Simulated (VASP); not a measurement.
# MgO (Fm-3m) in VASP: relaxation of volume and atoms at fixed shape with PBE

Aim: the relaxation of volume and atoms at fixed shape of MgO with PBE.

All numbers are computed with VASP 6.6.1; they aren't measurements. Logs are shortened: lines on timing, memory, paths and dates and some standing lists are left out, and cuts for length are marked.

## 1. The cell of the first run

It takes space group Fm-3m (No. 225, cubic). Conventional cell: a = 4.217 Å, b = 4.217 Å, c = 4.217 Å, α = 90.00°, β = 90.00°, γ = 90.00°. Mg (site symmetry m-3m) has 6 O at 2.11 Å within 2.8 Å. Within 2.8 Å of O (site symmetry m-3m) lie 6 Mg at 2.11 Å.

## 2. Relaxation of volume and atoms at fixed shape, PBE

INCAR

```
SYSTEM = MgO
ALGO = Normal
EDIFF = 1E-7
EDIFFG = -0.01
ENCUT = 600
GGA = PE
GGA_COMPAT = .FALSE.
IBRION = 2
ISIF = 8
ISMEAR = 0
LASPH = .TRUE.
LCHARG = .FALSE.
LREAL = .FALSE.
LWAVE = .FALSE.
NELM = 120
NELMIN = 4
NSW = 80
PREC = Accurate
SIGMA = 0.01
```

KPOINTS

```
k-points
0
G
  9 9 9
  0 0 0
```

POSCAR

```
MgO
1.0
    0.0000000000      2.1085000000      2.1085000000
    2.1085000000      0.0000000000      2.1085000000
    2.1085000000      2.1085000000      0.0000000000
Mg O
1 1
Direct
    0.0000000000      0.0000000000      0.0000000000
    0.5000000000      0.5000000000      0.5000000000
```

Potentials or basis: VASP PAW PBE potentials, release 64 (Mg, O).

The run is started by

```sh
> cat potpaw_PBE.64/Mg/POTCAR potpaw_PBE.64/O/POTCAR > POTCAR
> mpirun -np 1 vasp_std > vasp.out
```

OUTCAR:

```text
SYSTEM = MgO
   EDIFF = 1E-7
   EDIFFG = -0.01
   ENCUT = 600
   GGA = PE
   IBRION = 2
   ISIF = 8
   ISMEAR = 0
   LASPH = .TRUE.
   LREAL = .FALSE.
   NELM = 120
   NELMIN = 4
   NSW = 80
   PREC = Accurate

 ion  position               nearest neighbor table
   1  0.000  0.000  0.000-   2 2.11   2 2.11   2 2.11   2 2.11   2 2.11   2 2.11
   2  0.500  0.500  0.500-   1 2.11   1 2.11   1 2.11   1 2.11   1 2.11   1 2.11

  LATTYP: Found a face centered cubic cell.
 ALAT       =     4.2170000000

  Lattice vectors:

 A1 = (   0.0000000000,   2.1085000000,   2.1085000000)
 A2 = (   2.1085000000,   0.0000000000,   2.1085000000)
 A3 = (   2.1085000000,   2.1085000000,   0.0000000000)

Analysis of symmetry for initial positions (statically):
=====================================================================
 Subroutine PRICEL returns:
 Original cell was already a primitive cell.

 Routine SETGRP: Setting up the symmetry group for a
 face centered cubic supercell.

 Subroutine GETGRP returns: Found 48 space group operations
 (whereof 48 operations were pure point group operations)
 out of a pool of 48 trial point group operations.

The static configuration has the point symmetry O_h .

Analysis of symmetry for dynamics (positions and initial velocities):
=====================================================================
 Subroutine PRICEL returns:
 Original cell was already a primitive cell.

 Routine SETGRP: Setting up the symmetry group for a
 face centered cubic supercell.

 Subroutine GETGRP returns: Found 48 space group operations
 (whereof 48 operations were pure point group operations)
 out of a pool of 48 trial point group operations.

The dynamic configuration has the point symmetry O_h .

 Subroutine INISYM returns: Found 48 space group operations
 (whereof 48 operations are pure point group operations),
 and found     1 'primitive' translations

----------------------------------------------------------------------------------------

                                     Primitive cell

  volume of cell :      18.7478

  direct lattice vectors                    reciprocal lattice vectors
     0.000000000  2.108500000  2.108500000    -0.237135404  0.237135404  0.237135404
     2.108500000  0.000000000  2.108500000     0.237135404 -0.237135404  0.237135404
     2.108500000  2.108500000  0.000000000     0.237135404  0.237135404 -0.237135404

  length of vectors
     2.981869296  2.981869296  2.981869296     0.410730569  0.410730569  0.410730569

[... 96 lines left out ...]
   EFERMI_NEDOS =   21; number of points for ismear=-14 and -15
   IALGO  =     38    algorithm
   IMIX   =      4    mixing-type and parameters
     AMIX     =   0.40;   BMIX     =  1.00
     AMIX_MAG =   1.60;   BMIX_MAG =  1.00
  volume/ion in A,a.u.               =       9.37        63.26
  Fermi-wavevector in a.u.,A,eV,Ry     =   1.232503  2.329092 20.668107  1.519063
  Thomas-Fermi vector in A             =   2.367270
   LORBIT       =      0    0 simple, 1 ext, 2 COOP (PROOUT), +10 PAW based schemes
   GGA     = PE    functional components
   LHFCALC =     F    Hartree Fock is set to
   AEXX    =    0.0000 exact exchange contribution
   IVDW    =     0    specifies the selected vdW correction
   LEPSILON=     F    determine dielectric tensor
   LRPA    =     F    only Hartree local field effects (RPA)
 conjugate gradient relaxation of ions
 non-spin polarized calculation
 Gauss-broadening in eV      SIGMA  =   0.01
  energy-cutoff  :      600.00
  volume of cell :       18.75
 maximum number of plane-waves:       637
   NGX = 11   NGY = 11   NGZ = 11

--------------------------------------- Ionic step        1  -------------------------------------------

 number of electron       8.0000005 magnetization

 Free energy of the ion-electron system (eV)
  ---------------------------------------------------
  ext. energy  EPLUGINS =         0.00000000
  ---------------------------------------------------
  free energy    TOTEN  =       -11.91047383 eV

  energy without entropy =      -11.91047383  energy(sigma->0) =      -11.91047383

------------------------ aborting loop because EDIFF is reached ----------------------------------------

  FORCE on cell =-STRESS in cart. coord.  units (eV):
  Direction    XX          YY          ZZ          XY          YZ          ZX
  --------------------------------------------------------------------------------------
  -------------------------------------------------------------------------------------
  Total        0.3652382      0.3652382      0.3652382     -0.0000000      0.0000000      0.0000000
  in kB       31.2130311     31.2130311     31.2130311     -0.0000000      0.0000000      0.0000000
  external PRESSURE =      31.2130311 kB  Pullay stress =       0.0000000 kB
[... 59 lines left out ...]
--------------------------------------- Ionic step        3  -------------------------------------------

 number of electron       8.0000005 magnetization

 Free energy of the ion-electron system (eV)
  ---------------------------------------------------
  ext. energy  EPLUGINS =         0.00000000
  ---------------------------------------------------
  free energy    TOTEN  =       -11.91405649 eV

  energy without entropy =      -11.91405649  energy(sigma->0) =      -11.91405649

 E-fermi :   3.0859     XC(G=0): -10.9686

 val. band max:        3.0126446489   @ k =   0.0000   0.0000   0.0000
 cond. band min:       7.5170420750   @ k =   0.0000   0.0000   0.0000
 fundamental gap:      4.5043974261
 Fermi energy:         3.0858676593

 k-point     1 :       0.0000    0.0000    0.0000
  band No.  band energies     occupation
      1     -14.1324      2.00000
      2       3.0126      2.00000
      3       3.0126      2.00000
      4       3.0126      2.00000
      5       7.5170      0.00000
      6      18.6826      0.00000
      7      18.6826      0.00000
      8      18.6826      0.00000
[... 243 lines left out ...]
 k-point    24 :       0.4444    0.4444    0.0000
  band No.  band energies     occupation
      1     -12.7035      2.00000
      2      -0.9082      2.00000
      3       1.7302      2.00000
      4       1.7302      2.00000
      5      12.2060      0.00000
      6      12.7106      0.00000
      7      15.8796      0.00000
      8      21.5470      0.00000

 [... further k-points ...]

------------------------ aborting loop because EDIFF is reached ----------------------------------------

  FORCE on cell =-STRESS in cart. coord.  units (eV):
  Direction    XX          YY          ZZ          XY          YZ          ZX
  --------------------------------------------------------------------------------------
  -------------------------------------------------------------------------------------
  Total        0.0005161      0.0005161      0.0005161     -0.0000000      0.0000000     -0.0000000
  in kB        0.0432441      0.0432441      0.0432441     -0.0000000      0.0000000     -0.0000000
  external PRESSURE =       0.0432441 kB  Pullay stress =       0.0000000 kB
[... 17 lines left out ...]
  FREE ENERGIE OF THE ION-ELECTRON SYSTEM (eV)
  ---------------------------------------------------
  free  energy   TOTEN  =       -11.9140564932 eV

  energy  without entropy=      -11.9140564932  energy(sigma->0) =      -11.91405649

 reached required accuracy - stopping structural energy minimisation
```

Run time: 13 s. Hardware: 1 thread of Intel Xeon 8481C, shared host; peak memory 0.14 GiB.

What came out:

| Property | Result |
| --- | --- |
| Free energy | -11.9141 eV |
| Relaxed volume | 9.56 Å³/atom |
| Relaxed cell | a = 3.002 Å, b = 3.002 Å, c = 3.002 Å, α = 60.00°, β = 60.00°, γ = 60.00° |
| Space group after relaxing (to 0.1 Å) | Fm-3m (No. 225) |
| Energy gained by relaxing | 1.8 meV/atom |
| Ionic steps | 3 |
| Pressure after relaxing | 0.0 GPa |
| Band gap on the k mesh | 4.50 eV |

Step by step:
```tsv
step	energy change (eV)	largest force (eV/Å)	pressure (GPa)	volume (Å³)
1	0.0000	0.0000	3.12	18.75
2	-0.0032	0.0000	-0.97	19.25
3	-0.0036	0.0000	0.00	19.12
```

Final structure:
```
CELL_PARAMETERS angstrom
0.00000 2.12243 2.12243
2.12243 0.00000 2.12243
2.12243 2.12243 0.00000
ATOMIC_POSITIONS crystal
Mg 0.00000 0.00000 0.00000
O 0.50000 0.50000 0.50000
```
